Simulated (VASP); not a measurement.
# CoSn (R-3m) in VASP: single point with PBE

Aim: the single point of CoSn with PBE.

All numbers are computed with VASP 6.6.1; they aren't measurements. Logs are shortened: lines on timing, memory, paths and dates and some standing lists are left out, and cuts for length are marked.

## (1) The cell of the first run

It takes space group R-3m (No. 166, trigonal). Conventional cell: a = 2.860 Å, b = 2.860 Å, c = 14.010 Å, α = 90.00°, β = 90.00°, γ = 120.00°. Co (site symmetry -3m) has 6 Sn at 2.86 Å and 6 Co at 2.86 Å within 3.8 Å. Within 3.8 Å of Sn (site symmetry -3m) lie 6 Co at 2.86 Å and 6 Sn at 2.86 Å.

## (2) Single point, PBE, collinear spin, ferromagnetic start

Input file INCAR:

```
SYSTEM = CoSn
PREC = Accurate
ENCUT = 600
EDIFF = 1E-6
ISMEAR = 0
SIGMA = 0.1
LREAL = .False.
LASPH = .True.
NELM = 200
ALGO = Normal
ISIF = 2
LWAVE = .False.
LCHARG = .False.
ISPIN = 2
MAGMOM = 2 0
LORBIT = 11
LMAXMIX = 4
GGA = PE
NBANDS = 22
GGA_COMPAT = .False.
```

Input file KPOINTS:

```
regular mesh
0
Gamma
  6 6 6
  0 0 0
```

Input file POSCAR:

```
CoSn
1.0
   -2.0221659649     -2.0221659649     -4.0443319299
   -2.0221659649     -4.0443319299     -2.0221659649
   -4.0443319299     -2.0221659649     -2.0221659649
Co Sn
1 1
Direct
    0.0000000000      0.0000000000      0.0000000000
    0.5000000000      0.5000000000      0.5000000000
```

Potentials or basis: VASP PAW PBE potentials, release 64 (Co, Sn_d).

Run with:

```sh
cat potpaw_PBE.64/Co/POTCAR potpaw_PBE.64/Sn_d/POTCAR > POTCAR
mpirun -np 1 vasp_std > vasp.out
```

OUTCAR:

```text
SYSTEM = CoSn
   PREC = Accurate
   ENCUT = 600
   EDIFF = 1E-6
   ISMEAR = 0
   LREAL = .False.
   LASPH = .True.
   NELM = 200
   ISIF = 2
   ISPIN = 2
   LORBIT = 11
   GGA = PE

 ion  position               nearest neighbor table
   1  0.000  0.000  0.000-   2 2.86   2 2.86   2 2.86   2 2.86   2 2.86   2 2.86
   2  0.500  0.500  0.500-   1 2.86   1 2.86   1 2.86   1 2.86   1 2.86   1 2.86

  LATTYP: Found a trigonal (rhomboedric) cell.
 ALAT       =     4.9532747893
 COS(alpha) =     0.8333333333

  Lattice vectors:

 A1 = (  -2.0221659649,  -2.0221659649,  -4.0443319299)
 A2 = (  -2.0221659649,  -4.0443319299,  -2.0221659649)
 A3 = (  -4.0443319299,  -2.0221659649,  -2.0221659649)

Analysis of symmetry for initial positions (statically):
=====================================================================
 Subroutine PRICEL returns:
 Original cell was already a primitive cell.

 Routine SETGRP: Setting up the symmetry group for a
 trigonal (rhombohedral) supercell.

 Subroutine GETGRP returns: Found 12 space group operations
 (whereof 12 operations were pure point group operations)
 out of a pool of 12 trial point group operations.

The static configuration has the point symmetry D_3d.

Analysis of symmetry for dynamics (positions and initial velocities):
=====================================================================
 Subroutine PRICEL returns:
 Original cell was already a primitive cell.

 Routine SETGRP: Setting up the symmetry group for a
 trigonal (rhombohedral) supercell.

 Subroutine GETGRP returns: Found 12 space group operations
 (whereof 12 operations were pure point group operations)
 out of a pool of 12 trial point group operations.

The dynamic configuration has the point symmetry D_3d.

Analysis of structural, dynamic, and magnetic symmetry:
=====================================================================
 Subroutine PRICEL returns:
 Original cell was already a primitive cell.

 Routine SETGRP: Setting up the symmetry group for a
 trigonal (rhombohedral) supercell.

 Subroutine GETGRP returns: Found 12 space group operations
 (whereof 12 operations were pure point group operations)
 out of a pool of 12 trial point group operations.

The overall configuration has the point symmetry D_3d.

 Subroutine INISYM returns: Found 12 space group operations
 (whereof 12 operations are pure point group operations),
 and found     1 'primitive' translations

----------------------------------------------------------------------------------------

                                     Primitive cell

  volume of cell :      33.0758

  direct lattice vectors                    reciprocal lattice vectors
    -2.022165965 -2.022165965 -4.044331930     0.123629813  0.123629813 -0.370889439
    -2.022165965 -4.044331930 -2.022165965     0.123629813 -0.370889439  0.123629813
    -4.044331930 -2.022165965 -2.022165965    -0.370889439  0.123629813  0.123629813

  length of vectors
     4.953274789  4.953274789  4.953274789     0.410033702  0.410033702  0.410033702

  position of ions in fractional coordinates (direct lattice)
     0.000000000  0.000000000  0.000000000
     0.500000000  0.500000000  0.500000000

  ion indices of the primitive-cell ions
   primitive index   ion index
                 1           1
                 2           2

----------------------------------------------------------------------------------------

 KPOINTS: regular mesh

Automatic generation of k-mesh.
 Grid dimensions read from file:
 generate k-points for:    6    6    6

 Generating k-lattice:

  Cartesian coordinates                     Fractional coordinates (reciprocal lattice)
     0.020604969  0.020604969 -0.061814906     0.166666667  0.000000000  0.000000000
     0.020604969 -0.061814906  0.020604969     0.000000000  0.166666667  0.000000000
    -0.061814906  0.020604969  0.020604969     0.000000000  0.000000000  0.166666667

  Length of vectors
     0.068338950  0.068338950  0.068338950

  Shift w.r.t. Gamma in fractional coordinates (k-lattice)
     0.000000000  0.000000000  0.000000000

 Subroutine IBZKPT returns following result:
 ===========================================

 Found     32 irreducible k-points:

 Following reciprocal coordinates:
            Coordinates               Weight
  0.000000  0.000000  0.000000      1.000000
  0.166667  0.000000  0.000000      6.000000
  0.333333 -0.000000 -0.000000      6.000000
  0.500000  0.000000  0.000000      3.000000
  0.166667  0.166667  0.000000      6.000000
  0.333333  0.166667 -0.000000     12.000000
[... 16 lines left out ...]
  0.500000  0.500000  0.166667      6.000000
 -0.333333  0.500000  0.166667     12.000000
 [... further k-points ...]
   k-points           NKPTS =     32   k-points in BZ     NKDIM =     32   number of bands    NBANDS=     22
   number of dos      NEDOS =    301   number of ions     NIONS =      2
   total plane-waves  NPLWV =  64000
   dimension x,y,z NGX =    40 NGY =   40 NGZ =   40
   dimension x,y,z NGXF=    80 NGYF=   80 NGZF=   80
   ions per type =               1   1
   NGX,Y,Z   is equivalent  to a cutoff of  13.43, 13.43, 13.43 a.u.
   NGXF,Y,Z  is equivalent  to a cutoff of  26.85, 26.85, 26.85 a.u.
 SYSTEM =  CoSn
   PREC   = accura    normal or accurate (medium, high low for compatibility)
   ISTART =      0    job   : 0-new  1-cont  2-samecut
   ICHARG =      2    charge: 1-file 2-atom 10-const
   ISPIN  =      2    spin polarized calculation?
   LNONCOLLINEAR =      F non collinear calculations
   LSORBIT =      F    spin-orbit coupling
   LASPH  =      T    aspherical Exc in radial PAW
   ENCUT  =  600.0 eV  44.10 Ry    6.64 a.u.   9.89  9.89  9.89*2*pi/ulx,y,z
   NELM   =    200;   NELMIN=  2; NELMDL= -5     # of ELM steps
   EDIFF  = 0.1E-05   stopping-criterion for ELM
   LREAL  =      F    real-space projection
   EDIFFG = 0.1E-04   stopping-criterion for IOM
   NSW    =      0    number of steps for IOM
   IBRION =     -1    ionic relax: 0-MD 1-quasi-New 2-CG
   NFREE  =      0    steps in history (QN), initial steepest desc. (CG)
   ISIF   =      2    stress and relaxation
   ISYM   =      2    0-nonsym 1-usesym 2-fastsym
   POTIM  = 0.5000    time-step for ionic-motion
   TEBEG  =    0.0;   TEEND  =   0.0 temperature during run
   PSTRESS=    0.0 pullay stress
   NELECT =      23.0000    total number of electrons
   NUPDOWN=      -1.0000    fix difference up-down
   EMIN   =  10.00;   EMAX   =-10.00  energy-range for DOS
   EFERMI =   0.00;   METHOD = LEGACY
   ISMEAR =     0;   SIGMA  =   0.10  broadening in eV -4-tet -1-fermi 0-gaus
   EFERMI_NEDOS =   21; number of points for ismear=-14 and -15
   IALGO  =     38    algorithm
   IMIX   =      4    mixing-type and parameters
     AMIX     =   0.40;   BMIX     =  1.00
     AMIX_MAG =   1.60;   BMIX_MAG =  1.00
  volume/ion in A,a.u.               =      16.54       111.60
  Fermi-wavevector in a.u.,A,eV,Ry     =   1.450376  2.740814 28.621093  2.103591
  Thomas-Fermi vector in A             =   2.567995
   LORBIT       =     11    0 simple, 1 ext, 2 COOP (PROOUT), +10 PAW based schemes
   GGA     = PE    functional components
   LHFCALC =     F    Hartree Fock is set to
   AEXX    =    0.0000 exact exchange contribution
   IVDW    =     0    specifies the selected vdW correction
   LEPSILON=     F    determine dielectric tensor
   LRPA    =     F    only Hartree local field effects (RPA)
 spin polarized calculation
 Gauss-broadening in eV      SIGMA  =   0.10
  energy-cutoff  :      600.00
  volume of cell :       33.08
 maximum number of plane-waves:      1124
   NGX = 19   NGY = 19   NGZ = 19

 number of electron      22.9999997 magnetization       1.1940121

 Free energy of the ion-electron system (eV)
  ---------------------------------------------------
  ext. energy  EPLUGINS =         0.00000000
  ---------------------------------------------------
  free energy    TOTEN  =        -9.72713769 eV

  energy without entropy =       -9.71596916  energy(sigma->0) =       -9.72155343

 E-fermi :  10.5114     XC(G=0): -12.0502

 val. band max:       10.4935011132   @ k =   0.0000   0.0000   0.0000
 cond. band min:      10.5139596895   @ k =   0.1667   0.1667   0.1667
 fundamental gap:      0.0204585763
 Fermi energy:        10.5113801183

 spin component 1

 k-point     1 :       0.0000    0.0000    0.0000
  band No.  band energies     occupation
      1     -11.4592      1.00000
      2     -11.4592      1.00000
      3     -11.4256      1.00000
      4     -10.9697      1.00000
      5     -10.9697      1.00000
      6      -2.0822      1.00000
[... 14 lines left out ...]
     21      27.5826      0.00000
     22      27.8918      0.00000
[... 552 lines left out ...]
  band No.  band energies     occupation
      1     -11.5466      1.00000
      2     -11.2715      1.00000
      3     -11.0908      1.00000
      4     -11.0819      1.00000
      5     -10.9143      1.00000
      6       3.4189      1.00000
[... 14 lines left out ...]
     21      26.0596      0.00000
     22      31.6979      0.00000

 [... further k-points ...]

 spin component 2

 k-point     1 :       0.0000    0.0000    0.0000
  band No.  band energies     occupation
      1     -11.4494      1.00000
      2     -11.4494      1.00000
      3     -11.4256      1.00000
      4     -10.9702      1.00000
      5     -10.9702      1.00000
      6      -2.0933      1.00000
[... 14 lines left out ...]
     21      27.6449      0.00000
     22      27.8056      0.00000
[... 552 lines left out ...]
  band No.  band energies     occupation
      1     -11.5374      1.00000
      2     -11.2727      1.00000
      3     -11.0919      1.00000
      4     -11.0771      1.00000
      5     -10.9135      1.00000
      6       3.4395      1.00000
[... 14 lines left out ...]
     21      26.0940      0.00000
     22      31.6809      0.00000

 [... further k-points ...]
[... 5 lines left out ...]
  --------------------------------------------------------------------------------------
  -------------------------------------------------------------------------------------
  Total        1.0713791      1.0713791      1.0713791     -2.4599570     -2.4599570     -2.4599570
  in kB       51.8971327     51.8971327     51.8971327   -119.1592387   -119.1592387   -119.1592387
  external PRESSURE =      51.8971327 kB  Pullay stress =       0.0000000 kB

 VOLUME and BASIS-vectors are now :
 -----------------------------------------------------------------------------
  energy-cutoff  :      600.00
  volume of cell :       33.08
      direct lattice vectors                 reciprocal lattice vectors
    -2.022165965 -2.022165965 -4.044331930     0.123629813  0.123629813 -0.370889439
    -2.022165965 -4.044331930 -2.022165965     0.123629813 -0.370889439  0.123629813
    -4.044331930 -2.022165965 -2.022165965    -0.370889439  0.123629813  0.123629813

 POSITION                                       TOTAL-FORCE (eV/Angst)
 -----------------------------------------------------------------------------------
      0.00000      0.00000      0.00000         0.000000      0.000000     -0.000000
     -4.04433     -4.04433     -4.04433        -0.000000     -0.000000      0.000000
 -----------------------------------------------------------------------------------
    total drift:                                0.000000     -0.000000      0.000000

  FREE ENERGIE OF THE ION-ELECTRON SYSTEM (eV)
  ---------------------------------------------------
  free  energy   TOTEN  =        -9.7271376909 eV

  energy  without entropy=       -9.7159691598  energy(sigma->0) =       -9.72155343

 total charge

# of ion       s       p       d       tot
------------------------------------------
    1        0.337   0.299   7.329   7.965
    2        1.173   1.237  10.087  12.497
--------------------------------------------------
tot          1.510   1.536  17.416  20.462

 magnetization (x)

# of ion       s       p       d       tot
------------------------------------------
    1       -0.006  -0.011   1.271   1.255
    2        0.022  -0.018  -0.007  -0.003
--------------------------------------------------
tot          0.017  -0.029   1.264   1.252
```

It took 2.3 min on 1 thread of Intel Xeon 8481C, shared host; peak memory 0.31 GiB.

Results:

```yaml
Free_energy: -9.7271 eV
Pressure: 5.2 GPa
Net_moment: 1.19 μB per cell
Site_moments: Co +1.25; Sn -0.00 μB
Valence_electrons_inside_the_program's_atomic_spheres: Co 7.96; Sn 12.50
```

Caveat: the k points lie up to 0.43 Å⁻¹ apart; spin-orbit coupling is left out, which moves the levels of the heavy elements.
